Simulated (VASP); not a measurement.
# WSe2 in VASP: single point with PBEsol

Aim: the single point of WSe2 with PBEsol.

All numbers are computed with VASP 6.6.1; they aren't measurements. Logs are shortened: lines on timing, memory, paths and dates and some standing lists are left out, and cuts for length are marked.

**1. The cell of the first run**

The cell holds a slab with vacuum, 3 atoms: a = 3.395 Å, b = 3.291 Å, c = 16.368 Å, α = 92.13°, β = 84.80°, γ = 118.05°.

**2. Single point, PBEsol (atoms moved at random and the cell strained at random)**

The input, INCAR:

```
PREC = Accurate
ENCUT = 520
EDIFF = 1E-7
ISMEAR = 0
SIGMA = 0.05
LREAL = F
LASPH = T
NELM = 80
ALGO = Normal
ISIF = 2
LWAVE = F
LCHARG = T
GGA = PS
LELF = T
LVHAR = T
NBANDS = 20
```

The input, KPOINTS:

```
regular mesh
0
Gamma
  12 12 2
```

The input, POSCAR:

```
WSe2
1.0
    3.3910314255      0.0869513525      0.1506370202
   -1.6202136327      2.8633190719     -0.0613826574
    0.7562929879      0.0807906817     16.3503663442
W Se
1 2
Direct
   -0.0005990251     -0.0014961200     -0.0024218494
    0.3131915205      0.6679056498      0.1048375090
    0.3540741712      0.6669238035      0.8975843404
```

Potentials or basis: VASP PAW PBE potentials, release 64 (W_sv, Se).

Launch:

```sh
cat potpaw_PBE.64/W_sv/POTCAR potpaw_PBE.64/Se/POTCAR > POTCAR
mpirun -np 1 vasp_std > vasp.out
```

OUTCAR:

```text
PREC = Accurate
   ENCUT = 520
   EDIFF = 1E-7
   ISMEAR = 0
   LREAL = F
   LASPH = T
   NELM = 80
   ISIF = 2
   GGA = PS

 ion  position               nearest neighbor table
   1  0.999  0.999  0.998-   3 2.46   3 2.53   2 2.59   2 2.63   3 2.63   2 2.64
   2  0.313  0.668  0.105-   1 2.59   1 2.63   1 2.64
   3  0.354  0.667  0.898-   1 2.46   1 2.53   1 2.63

  LATTYP: Found a triclinic cell.
 ALAT       =     3.4420716979
 B/A-ratio  =     0.9864666952
 C/A-ratio  =     4.8062584705
 COS(alpha) =     0.0220792938
 COS(beta)  =     0.1547296531
 COS(gamma) =     0.5368868212

  Lattice vectors:

 A1 = (   1.7708177928,   2.9502704244,   0.0892543628)
 A2 = (   3.3910314255,   0.0869513525,   0.1506370202)
 A3 = (   1.0145248049,   2.8694797427, -16.2611119814)

Analysis of symmetry for initial positions (statically):
=====================================================================
 Subroutine PRICEL returns:
 Original cell was already a primitive cell.

 Routine SETGRP: Setting up the symmetry group for a
 triclinic supercell.

 Subroutine GETGRP returns: Found  1 space group operations
 (whereof  1 operations were pure point group operations)
 out of a pool of  2 trial point group operations.

The static configuration has the point symmetry C_1 .

Analysis of symmetry for dynamics (positions and initial velocities):
=====================================================================
 Subroutine PRICEL returns:
 Original cell was already a primitive cell.

 Routine SETGRP: Setting up the symmetry group for a
 triclinic supercell.

 Subroutine GETGRP returns: Found  1 space group operations
 (whereof  1 operations were pure point group operations)
 out of a pool of  2 trial point group operations.

The dynamic configuration has the point symmetry C_1 .

 Subroutine INISYM returns: Found  1 space group operations
 (whereof  1 operations are pure point group operations),
 and found     1 'primitive' translations

----------------------------------------------------------------------------------------

                                     Primitive cell

  volume of cell :     160.7259

  direct lattice vectors                    reciprocal lattice vectors
     3.391031426  0.086951352  0.150637020     0.291311343  0.164532691 -0.014287719
[... 84 lines left out ...]
   LSORBIT =      F    spin-orbit coupling
   LASPH  =      T    aspherical Exc in radial PAW
   ENCUT  =  520.0 eV  38.22 Ry    6.18 a.u.   6.31  6.12 30.43*2*pi/ulx,y,z
   NELM   =     80;   NELMIN=  2; NELMDL= -5     # of ELM steps
   EDIFF  = 0.1E-06   stopping-criterion for ELM
   LREAL  =      F    real-space projection
   EDIFFG = 0.1E-05   stopping-criterion for IOM
   NSW    =      0    number of steps for IOM
   IBRION =     -1    ionic relax: 0-MD 1-quasi-New 2-CG
   NFREE  =      0    steps in history (QN), initial steepest desc. (CG)
   ISIF   =      2    stress and relaxation
   ISYM   =      2    0-nonsym 1-usesym 2-fastsym
   POTIM  = 0.5000    time-step for ionic-motion
   TEBEG  =    0.0;   TEEND  =   0.0 temperature during run
   PSTRESS=    0.0 pullay stress
   NELECT =      26.0000    total number of electrons
   NUPDOWN=      -1.0000    fix difference up-down
   EMIN   =  10.00;   EMAX   =-10.00  energy-range for DOS
   EFERMI =   0.00;   METHOD = LEGACY
   ISMEAR =     0;   SIGMA  =   0.05  broadening in eV -4-tet -1-fermi 0-gaus
   EFERMI_NEDOS =   21; number of points for ismear=-14 and -15
   IALGO  =     38    algorithm
   IMIX   =      4    mixing-type and parameters
     AMIX     =   0.40;   BMIX     =  1.00
     AMIX_MAG =   1.60;   BMIX_MAG =  1.00
  volume/ion in A,a.u.               =      53.58       361.54
  Fermi-wavevector in a.u.,A,eV,Ry     =   0.892012  1.685658 10.825956  0.795685
  Thomas-Fermi vector in A             =   2.013906
   LORBIT       =      0    0 simple, 1 ext, 2 COOP (PROOUT), +10 PAW based schemes
   GGA     = PS    functional components
   LHFCALC =     F    Hartree Fock is set to
   AEXX    =    0.0000 exact exchange contribution
   IVDW    =     0    specifies the selected vdW correction
   LEPSILON=     F    determine dielectric tensor
   LRPA    =     F    only Hartree local field effects (RPA)
 non-spin polarized calculation
 Gauss-broadening in eV      SIGMA  =   0.05
  energy-cutoff  :      520.00
  volume of cell :      160.73
 maximum number of plane-waves:      4372
 NGX is ok and might be reduce to    28

 number of electron      25.9999999 magnetization

 Free energy of the ion-electron system (eV)
  ---------------------------------------------------
  ext. energy  EPLUGINS =         0.00000000
  ---------------------------------------------------
  free energy    TOTEN  =       -22.96926193 eV

  energy without entropy =      -22.96926193  energy(sigma->0) =      -22.96926193

 E-fermi :  -0.6464     XC(G=0):  -4.8338

 val. band max:       -1.0064021352   @ k =   0.3333   0.3333  -0.0000
 cond. band min:       0.3781698810   @ k =   0.3333   0.3333   0.5000
 fundamental gap:      1.3845720161
 Fermi energy:        -0.6464461555

 k-point     1 :       0.0000    0.0000    0.0000
  band No.  band energies     occupation
      1     -75.1237      2.00000
      2     -39.3109      2.00000
      3     -39.2735      2.00000
      4     -39.1924      2.00000
      5     -15.4796      2.00000
      6     -14.3032      2.00000
[... 541 lines left out ...]
     19       6.2642      0.00000
     20       6.7223      0.00000

 [... further k-points ...]

------------------------ aborting loop because EDIFF is reached ----------------------------------------

  FORCE on cell =-STRESS in cart. coord.  units (eV):
  Direction    XX          YY          ZZ          XY          YZ          ZX
  --------------------------------------------------------------------------------------
  -------------------------------------------------------------------------------------
  Total       -3.3851217     -2.9088663     -2.7155477     -1.6078052     -0.3130232     -2.2435803
  in kB      -33.7441916    -28.9966955    -27.0696215    -16.0272189     -3.1203355    -22.3648686
  external PRESSURE =     -29.9368362 kB  Pullay stress =       0.0000000 kB

 VOLUME and BASIS-vectors are now :
 -----------------------------------------------------------------------------
  energy-cutoff  :      520.00
  volume of cell :      160.73
      direct lattice vectors                 reciprocal lattice vectors
     3.391031426  0.086951352  0.150637020     0.291311343  0.164532691 -0.014287719
    -1.620213633  2.863319072 -0.061382657    -0.008769691  0.344254932 -0.001295392
     0.756292988  0.080790682 16.350366344    -0.002716794 -0.000223446  0.061287480

 POSITION                                       TOTAL-FORCE (eV/Angst)
 -----------------------------------------------------------------------------------
      2.52567      3.02653     16.40002        -0.400770      0.131742      1.612919
      0.05918      1.94813      1.72031        -0.424342     -0.131929     -1.548237
      0.79895      2.01292     14.68823         0.825112      0.000186     -0.064682
 -----------------------------------------------------------------------------------
    total drift:                                0.000186     -0.000063     -0.000289

  FREE ENERGIE OF THE ION-ELECTRON SYSTEM (eV)
  ---------------------------------------------------
  free  energy   TOTEN  =       -22.9692619339 eV

  energy  without entropy=      -22.9692619339  energy(sigma->0) =      -22.96926193
```

stdout:

```text
POSCAR found type information on POSCAR W Se
 POSCAR found :  2 types and       3 ions
 scaLAPACK will be used
 -----------------------------------------------------------------------------
|                                                                             |
|                                                                             |
|     You enforced a specific xc type in the INCAR file but a different       |
|     I HOPE YOU KNOW WHAT YOU ARE DOING!                                     |
|                                                                             |
 -----------------------------------------------------------------------------

 LDA part: xc-table for (Slater+PW92), standard interpolation
 POSCAR, INCAR and KPOINTS ok, starting setup
 FFT: planning ... GRIDC
 FFT: planning ... GRID_SOFT
 FFT: planning ... GRID
 WAVECAR not read
 entering main loop
```

Wall time 6.9 min (1 thread of Intel Xeon Platinum 8488C (Sapphire Rapids), shared host); peak memory 0.61 GiB.

Results:

```yaml
Free_energy: -22.9693 eV
Largest_force: 1.667 eV/Å
Band_gap_on_the_k_mesh: 1.38 eV
```

Forces on the atoms (eV/Å):
```
W   -0.401  0.132  1.613
Se  -0.424 -0.132 -1.548
Se   0.825  0.000 -0.065
```

Caveat: the cell differs from its parent crystal (atoms moved at random and the cell strained at random); there is no dipole correction, which matters where the two faces differ; the PAW data sets were made with another functional, which shifts forces and pressure a little; spin-orbit coupling is left out, which moves the levels of the heavy elements.
